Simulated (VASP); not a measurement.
# Al16O25 (a cell with a defect) in VASP: a series of runs, part 3 of 3

VASP 6.6.1. Earlier steps stand in the parts before.

## 5. Single point, PBE

File INCAR:

```
SYSTEM = Al16O25
  PREC = Accurate
  ENCUT = 520
  EDIFF = 1E-6
  ISMEAR = -1
  SIGMA = 0.01
  LREAL = Auto
  LASPH = .True.
  NELM = 120
  ALGO = Normal
  ISIF = 2
  LWAVE = .False.
  LCHARG = .True.
  GGA = PE
  LELF = .True.
  LVHAR = .True.
  NELECT = 200.0
  NBANDS = 125
  GGA_COMPAT = .False.
```

File KPOINTS:

```
Automatic mesh
0
Gamma
  1 1 1
  0.25 0.25 0.25
```

File POSCAR:

```
Al16O25
1.0
    2.4039417600      1.3879164200      4.3742070900
   -4.8078835200      2.7758328500      8.7484141900
    0.0000000000     -5.5516656900      8.7484141900
Al O
16 25
Direct
    0.6324417316      0.3320739953      0.2880429511
    0.8390699822      0.4182331709      0.4322553832
    0.1736145115      0.0761830383      0.0693052920
    0.3912296909      0.1897954449      0.1742328513
    0.6647761240      0.3244209389      0.8204739355
    0.8306862733      0.4403545579      0.9348321848
    0.1589097745      0.0771569946      0.5736144039
    0.3623762151      0.1835498536      0.6735442697
    0.6650319354      0.8220321946      0.3170977524
    0.8599707595      0.9277451507      0.4217791802
    0.0834053810      0.5438128165      0.0842486209
    0.3666237043      0.6855521810      0.1628439777
    0.6674097561      0.8368801297      0.8187817078
    0.8839294605      0.9309609778      0.9262386397
    0.1488699423      0.5787531373      0.5710749143
    0.3583247326      0.6800723800      0.6695902168
    0.4521947221      0.0278535816      0.3756653378
    0.9425404193      0.1206009405      0.2723003260
   -0.0018928883      0.3414601456      0.2690133379
    0.8112628826      0.1955036386      0.0050998204
    0.2579944460      0.2809975776      0.4728681771
    0.4708964641      0.3786850632      0.1409035444
    0.4673168139      0.0379745897      0.8677827632
    0.9725024515      0.1259902101      0.7714336785
    0.0551542266      0.3841799704      0.7187977558
    0.7469218267      0.2176834290      0.5567199204
    0.2613220371      0.2831618013      0.9706614694
    0.5609527332      0.4761368888      0.6230618195
    0.4311658236      0.5384815414      0.3742199178
    0.9603637298      0.6177584092      0.2710726401
    0.0658726216      0.8739075995      0.2203688378
    0.7633579680      0.7547953444      0.0190387491
    0.2624452853      0.7816606133      0.4651078564
    0.5647537974      0.9765806967      0.1253819820
    0.4379141466      0.5355127872      0.8684170644
    0.9484262817      0.6372326892      0.7650719763
    0.0811878060      0.8773086410      0.7136971597
    0.7563763413      0.7246955253      0.5225724947
    0.2797640965      0.7931118919      0.9642495650
    0.5758604283      0.9747349144      0.6194137997
    0.7409269506      0.5181313622      0.0828959743
```

Potentials or basis: VASP PAW PBE potentials, release 64 (Al, O).

The run is started by

```bash
cat potpaw_PBE.64/Al/POTCAR potpaw_PBE.64/O/POTCAR > POTCAR
mpirun -np 1 vasp_std > vasp.out
```

OUTCAR:

```text
SYSTEM = Al16O25
   PREC = Accurate
   ENCUT = 520
   EDIFF = 1E-6
   ISMEAR = -1
   LREAL = Auto
   LASPH = .True.
   NELM = 120
   ISIF = 2
   GGA = PE
   NELECT = 200.0

 ion  position               nearest neighbor table
   1  0.632  0.332  0.288-  19 1.84  22 1.85  21 1.87  18 1.87  41 1.94  29 2.24  26 2.61  12 2.81
                             6 2.84   2 2.93   4 3.02   8 3.06  11 3.11   2 3.20  10 3.24   4 3.30
   2  0.839  0.418  0.432-  19 1.84  28 1.86  26 1.89  21 1.94  30 1.95  29 1.99   7 2.75  11 2.76
                            15 2.78   1 2.93   1 3.20   5 3.22   9 3.31   8 3.34
   3  0.174  0.076  0.069-  20 1.83  23 1.86  18 1.92  31 1.94  34 1.95  27 1.98  14 2.83  10 2.83
                             4 2.86   6 2.92   4 3.16  12 3.22   8 3.24   1 3.34
[... 424 lines left out ...]

 VOLUME and BASIS-vectors are now :
 -----------------------------------------------------------------------------
  energy-cutoff  :      520.00
  volume of cell :      350.27
      direct lattice vectors                 reciprocal lattice vectors
     2.403941760  1.387916420  4.374207090     0.207991728  0.120084080  0.076204287
    -4.807883520  2.775832850  8.748414190    -0.103995864  0.060042040  0.038102144
     0.000000000 -5.551665690  8.748414190    -0.000000000 -0.120084080  0.038102144

 POSITION                                       TOTAL-FORCE (eV/Angst)
 -----------------------------------------------------------------------------------
     -0.07622      0.20044      8.19147         0.002205     -0.012476      0.004337
      0.00626     -0.07423     11.11069         0.005730      0.007061      0.007113
      0.05108      0.06767      2.03222         0.003832     -0.001421     -0.004731
      0.02798      0.10255      4.89599        -0.007371     -0.012942     -0.009274
      0.03830     -2.73180     12.92388         0.003837     -0.002515     -0.007662
     -0.12025     -2.81460     15.66430         0.006973      0.009741     -0.005262
[... 33 lines left out ...]
     -3.30208      0.06617     16.46521         0.004206     -0.001569      0.002352
     -0.70997      2.00638      8.49900         0.002913      0.003283     -0.002171
 -----------------------------------------------------------------------------------
    total drift:                               -0.005632     -0.002998     -0.007907

  FREE ENERGIE OF THE ION-ELECTRON SYSTEM (eV)
  ---------------------------------------------------
  free  energy   TOTEN  =      -282.7921737055 eV

  energy  without entropy=     -282.7921737055  energy(sigma->0) =     -282.79217371
```

Run time: 2.6 min. Hardware: 1 thread of Intel Xeon 8481C, shared host; peak memory 0.52 GiB.

Results:

```
Free energy   : -282.7922 eV
Largest force : 0.018 eV/Å
```

Forces in eV/Å, atoms in the order of the input:
```
Al   0.002 -0.012  0.004
Al   0.006  0.007  0.007
Al   0.004 -0.001 -0.005
Al  -0.007 -0.013 -0.009
Al   0.004 -0.003 -0.008
Al   0.007  0.010 -0.005
Al   0.006 -0.001 -0.015
Al  -0.004 -0.002  0.003
Al  -0.006  0.003 -0.003
Al   0.008 -0.007  0.007
Al  -0.004  0.003 -0.002
Al   0.005  0.000  0.004
Al   0.008  0.003 -0.005
Al   0.001  0.002  0.008
Al  -0.003 -0.002 -0.008
Al  -0.001 -0.002  0.012
O    0.002 -0.004  0.005
O   -0.004  0.001  0.004
O   -0.001  0.003  0.001
O    0.004  0.000  0.008
O   -0.001  0.007  0.006
O   -0.006 -0.004  0.002
O   -0.001 -0.003  0.003
O   -0.003  0.001  0.001
O    0.002  0.001  0.002
O   -0.005  0.002 -0.004
O    0.002  0.004 -0.007
O   -0.002  0.001  0.001
O    0.004  0.003 -0.004
O   -0.001  0.004  0.004
O   -0.001  0.004  0.006
O   -0.008 -0.003 -0.007
O   -0.003 -0.003 -0.002
O   -0.003  0.004 -0.001
O    0.001 -0.002  0.001
O   -0.003  0.001  0.004
O    0.002  0.004  0.000
O    0.001 -0.003 -0.001
O   -0.008 -0.006 -0.007
O    0.004 -0.002  0.002
O    0.003  0.003 -0.002
```

Levels at points of the mesh, in eV from the Fermi level:
```csv
k point,band 98,band 99,band 100,band 101,band 102,band 103
"(0.25, 0.25, 0.25)",-0.81,-0.58,-0.33,5.06,7.00,7.15
```

Caveat: the k points lie up to 1.22 Å⁻¹ apart, too coarse for converged energies, forces and pressures; the cell carries a net charge on a neutralising background, which shifts energy and pressure; the cell is charged against a uniform background, so pressure and absolute levels hang on convention.
